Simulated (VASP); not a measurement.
# Br (Immm) in VASP: a series of runs

The runs below take Br through single point, with r2SCAN.

All numbers are computed with VASP 6.6.1; they aren't measurements. Logs are shortened: lines on timing, memory, paths and dates and some standing lists are left out, and cuts for length are marked.

## Step 1: The cell of the first run

It takes space group Immm (No. 71, orthorhombic). Conventional cell: a = 2.574 Å, b = 3.440 Å, c = 7.156 Å, α = 90.00°, β = 90.00°, γ = 90.00°. Br (site symmetry mmm) has 4 Br at 2.57 to 3.44 Å within 3.5 Å.

## Step 2: Single point, r2SCAN

The input, POSCAR:

```
Br
1.0
   -1.2867684000      1.7199972000      3.5779911600
    1.2867684000     -1.7199972000      3.5779911600
    1.2867684000      1.7199972000     -3.5779911600
Br
1
Direct
    0.0446330139     -0.0011012739      0.0379899890
```

The input, INCAR.step1:

```
PREC = Accurate
ENCUT = 550
ISMEAR = -1
SIGMA = 0.1
LREAL = F
LASPH = T
NELM = 120
NBANDS = 10
GGA = PE
ALGO = Normal
EDIFF = 1E-5
LWAVE = T
LCHARG = F
GGA_COMPAT = F
```

The input, INCAR.step2:

```
PREC = Accurate
ENCUT = 550
EDIFF = 1E-6
ISMEAR = -1
SIGMA = 0.1
LREAL = F
LASPH = T
NELM = 120
ALGO = Normal
ISIF = 2
LWAVE = F
LCHARG = F
METAGGA = R2SCAN
LMIXTAU = T
NBANDS = 10
ISTART = 1
GGA_COMPAT = F
```

The input, KPOINTS:

```
Automatic mesh
0
Gamma
  9 9 9
```

Potentials or basis: VASP PAW PBE potentials, release 64 (Br).

Command:

```bash
$ cat potpaw_PBE.64/Br/POTCAR > POTCAR
$ cp INCAR.step1 INCAR
$ mpirun -np 1 vasp_std > vasp.out
$ cp INCAR.step2 INCAR
$ mpirun -np 1 vasp_std > vasp.out
```

OUTCAR:

```text
PREC = Accurate
   ENCUT = 550
   EDIFF = 1E-6
   ISMEAR = -1
   LREAL = F
   LASPH = T
   NELM = 120
   ISIF = 2
   METAGGA = R2SCAN
   ISTART = 1

 ion  position               nearest neighbor table
   1  0.045  0.999  0.038-

  LATTYP: Found a body centered orthorhombic cell.
 ALAT       =     2.5735368000
 B/A-ratio  =     1.3366797009
 C/A-ratio  =     2.7806022902

  Lattice vectors:

 A1 = (  -1.2867684000,   1.7199972000,   3.5779911600)
 A2 = (   1.2867684000,  -1.7199972000,   3.5779911600)
 A3 = (   1.2867684000,   1.7199972000,  -3.5779911600)

Analysis of symmetry for initial positions (statically):
=====================================================================
 Subroutine PRICEL returns:
 Original cell was already a primitive cell.

 Routine SETGRP: Setting up the symmetry group for a
 body centered orthorhombic supercell.

 Subroutine GETGRP returns: Found  8 space group operations
 (whereof  1 operations were pure point group operations)
 out of a pool of  8 trial point group operations.

The static configuration has the point symmetry C_1 .
 The point group associated with its full space group is D_2h.

Analysis of symmetry for dynamics (positions and initial velocities):
=====================================================================
 Subroutine PRICEL returns:
 Original cell was already a primitive cell.

 Routine SETGRP: Setting up the symmetry group for a
 body centered orthorhombic supercell.

 Subroutine GETGRP returns: Found  8 space group operations
 (whereof  1 operations were pure point group operations)
 out of a pool of  8 trial point group operations.

The dynamic configuration has the point symmetry C_1 .
 The point group associated with its full space group is D_2h.

 Subroutine INISYM returns: Found  8 space group operations
 (whereof  1 operations are pure point group operations),
 and found     1 'primitive' translations

----------------------------------------------------------------------------------------

[... 80 lines left out ...]
 SYSTEM =  unknown system
   PREC   = accura    normal or accurate (medium, high low for compatibility)
   ISTART =      1    job   : 0-new  1-cont  2-samecut
   ICHARG =      0    charge: 1-file 2-atom 10-const
   ISPIN  =      1    spin polarized calculation?
   LNONCOLLINEAR =      F non collinear calculations
   LSORBIT =      F    spin-orbit coupling
   LASPH  =      T    aspherical Exc in radial PAW
   ENCUT  =  550.0 eV  40.42 Ry    6.36 a.u.   7.98  7.98  7.98*2*pi/ulx,y,z
   NELM   =    120;   NELMIN=  2; NELMDL=  0     # of ELM steps
   EDIFF  = 0.1E-05   stopping-criterion for ELM
   LREAL  =      F    real-space projection
   EDIFFG = 0.1E-04   stopping-criterion for IOM
   NSW    =      0    number of steps for IOM
   IBRION =     -1    ionic relax: 0-MD 1-quasi-New 2-CG
   NFREE  =      0    steps in history (QN), initial steepest desc. (CG)
   ISIF   =      2    stress and relaxation
   ISYM   =      2    0-nonsym 1-usesym 2-fastsym
   POTIM  = 0.5000    time-step for ionic-motion
   TEBEG  =    0.0;   TEEND  =   0.0 temperature during run
   PSTRESS=    0.0 pullay stress
   NELECT =       7.0000    total number of electrons
   NUPDOWN=      -1.0000    fix difference up-down
   EMIN   =  10.00;   EMAX   =-10.00  energy-range for DOS
   EFERMI =   0.00;   METHOD = LEGACY
   ISMEAR =    -1;   SIGMA  =   0.10  broadening in eV -4-tet -1-fermi 0-gaus
   EFERMI_NEDOS =   21; number of points for ismear=-14 and -15
   IALGO  =     38    algorithm
   IMIX   =      4    mixing-type and parameters
     AMIX     =   0.40;   BMIX     =  1.00
     AMIX_MAG =   1.60;   BMIX_MAG =  1.00
  volume/ion in A,a.u.               =      31.68       213.76
  Fermi-wavevector in a.u.,A,eV,Ry     =   0.989764  1.870383 13.328717  0.979633
  Thomas-Fermi vector in A             =   2.121386
   LORBIT       =      0    0 simple, 1 ext, 2 COOP (PROOUT), +10 PAW based schemes
   METAGGA = R2SCAN    functional components
   LHFCALC =     F    Hartree Fock is set to
   AEXX    =    0.0000 exact exchange contribution
   IVDW    =     0    specifies the selected vdW correction
   LEPSILON=     F    determine dielectric tensor
   LRPA    =     F    only Hartree local field effects (RPA)
 non-spin polarized calculation
  energy-cutoff  :      550.00
  volume of cell :       31.68
 maximum number of plane-waves:       943
   NGX = 15   NGY = 15   NGZ = 15

 number of electron       7.0000000 magnetization

 Free energy of the ion-electron system (eV)
  ---------------------------------------------------
  ext. energy  EPLUGINS =         0.00000000
  ---------------------------------------------------
  free energy    TOTEN  =       -13.12808676 eV

  energy without entropy =      -13.09743867  energy(sigma->0) =      -13.11276272

 E-fermi :  -0.3265     XC(G=0):  -8.6372

 val. band max:       -0.3335585776   @ k =  -0.4444   0.4444   0.0000
 cond. band min:      -0.3060339694   @ k =  -0.1111   0.3333   0.0000
 fundamental gap:      0.0275246082
 Fermi energy:        -0.3265145758

 k-point     1 :       0.0000    0.0000    0.0000
  band No.  band energies     occupation
      1     -16.4996      2.00000
      2      -2.1524      2.00000
      3      -1.3505      1.99993
      4       4.1889      0.00000
      5       5.8343      0.00000
      6       9.8245      0.00000
      7      12.6038      0.00000
      8      13.7712      0.00000
      9      15.1543      0.00000
     10      20.9265      0.00000
[... 287 lines left out ...]
 k-point    24 :       0.0000    0.3333    0.0000
  band No.  band energies     occupation
      1     -14.5010      2.00000
      2      -4.0052      2.00000
      3      -1.1513      1.99948
      4       0.0385      0.05065
      5       8.6293      0.00000
      6      10.8394      0.00000
      7      12.3186      0.00000
      8      13.9651      0.00000
      9      15.6804      0.00000
     10      18.1282      0.00000

 [... further k-points ...]
[... 5 lines left out ...]
  --------------------------------------------------------------------------------------
  -------------------------------------------------------------------------------------
  Total        0.7467828     -0.1670682     -0.0124903      0.0000000      0.0000000      0.0000000
  in kB       37.7726525     -8.4503970     -0.6317644      0.0000000      0.0000000      0.0000000
  external PRESSURE =       9.5634970 kB  Pullay stress =       0.0000000 kB

 VOLUME and BASIS-vectors are now :
 -----------------------------------------------------------------------------
  energy-cutoff  :      550.00
  volume of cell :       31.68
      direct lattice vectors                 reciprocal lattice vectors
    -1.286768400  1.719997200  3.577991160     0.000000000  0.290698148  0.139743218
     1.286768400 -1.719997200  3.577991160     0.388570313  0.000000000  0.139743218
     1.286768400  1.719997200 -3.577991160     0.388570313  0.290698148  0.000000000

 POSITION                                       TOTAL-FORCE (eV/Angst)
 -----------------------------------------------------------------------------------
      1.27680     -1.57599      3.59782         0.000000      0.000000      0.000000
 -----------------------------------------------------------------------------------
    total drift:                               -0.000001      0.000027     -0.000034

  FREE ENERGIE OF THE ION-ELECTRON SYSTEM (eV)
  ---------------------------------------------------
  free  energy   TOTEN  =       -13.1280867648 eV

  energy  without entropy=      -13.0974386657  energy(sigma->0) =      -13.11276272
```

OUTCAR.step1:

```text
PREC = Accurate
   ENCUT = 550
   ISMEAR = -1
   LREAL = F
   LASPH = T
   NELM = 120
[... 529 lines left out ...]

 POSITION                                       TOTAL-FORCE (eV/Angst)
 -----------------------------------------------------------------------------------
      1.27680     -1.57599      3.59782         0.000000      0.000000      0.000000
 -----------------------------------------------------------------------------------
    total drift:                                0.000000      0.000002     -0.000002

  FREE ENERGIE OF THE ION-ELECTRON SYSTEM (eV)
  ---------------------------------------------------
  free  energy   TOTEN  =        -1.5395740771 eV

  energy  without entropy=       -1.5093287084  energy(sigma->0) =       -1.52445139
```

Wall time 2.3 min (1 thread of Intel Xeon 8481C, shared host); peak memory 0.21 GiB.

Results:

```yaml
Free_energy: -13.1281 eV
Pressure: 1.0 GPa
Band_gap_on_the_k_mesh: zero (an odd number of electrons rules out a gap without spin polarisation)
```

Stress tensor (GPa, compression positive):
```
 3.78  0.00  0.00
 0.00 -0.85  0.00
 0.00  0.00 -0.06
```

Caveat: the PAW data sets were made with another functional, which shifts forces and pressure a little; an odd number of electrons without spin polarisation forces a metal; a magnetic or distorted state may lie lower.

## Step 3: Single point, r2SCAN

This run uses another cell than the first one, of 30.68 Å³/atom.

The input, POSCAR:

```
Br
1.0
   -1.3154296498      1.6228676114      3.5934723685
    1.3154296498     -1.6228676114      3.5934723685
    1.3154296498      1.6228676114     -3.5934723685
Br
1
Direct
    0.0446330139     -0.0011012739      0.0379899890
```

The input, INCAR.step1:

```
ALGO = Normal ; EDIFF = 1E-5
ENCUT = 550 ; GGA = PE
GGA_COMPAT = F ; ISMEAR = -1
LASPH = T ; LCHARG = F
LREAL = F ; LWAVE = T
NBANDS = 10 ; NELM = 120
PREC = Accurate ; SIGMA = 0.1
```

The input, INCAR.step2:

```
ALGO = Normal ; EDIFF = 1E-6
ENCUT = 550 ; GGA_COMPAT = F
ISIF = 2 ; ISMEAR = -1
ISTART = 1 ; LASPH = T
LCHARG = F ; LMIXTAU = T
LREAL = F ; LWAVE = F
METAGGA = R2SCAN ; NBANDS = 10
NELM = 120 ; PREC = Accurate
SIGMA = 0.1
```

The input, KPOINTS:

```
k-points
0
Gamma
  9 9 9
```

Potentials or basis: VASP PAW PBE potentials, release 64 (Br).

Command:

```bash
$ cat potpaw_PBE.64/Br/POTCAR > POTCAR
$ cp INCAR.step1 INCAR
$ mpirun -np 1 vasp_std > vasp.out
$ cp INCAR.step2 INCAR
$ mpirun -np 1 vasp_std > vasp.out
```

It took 2.3 min on 1 thread of Intel Xeon (Emerald Rapids), shared host; peak memory 0.21 GiB.

Results (log left out):

```yaml
Free_energy: -13.1410 eV
Pressure: 0.0 GPa
Band_gap_on_the_k_mesh: zero (an odd number of electrons rules out a gap without spin polarisation)
```

Stress tensor (GPa, compression positive):
```
-0.06  0.00  0.00
 0.00 -0.06  0.00
 0.00  0.00  0.09
```

Levels at points of the mesh, in eV from the Fermi level:
```
           k point  band 1  band 2  band 3  band 4  band 5  band 6  band 7
(0.00, 0.00, 0.00)  -16.24   -1.85   -0.51    3.72    6.31   10.16   13.34
```

Caveat: the PAW data sets were made with another functional, which shifts forces and pressure a little; an odd number of electrons without spin polarisation forces a metal; a magnetic or distorted state may lie lower.

The gap in the log of VASP goes by the Fermi energy; the results here count the filled bands.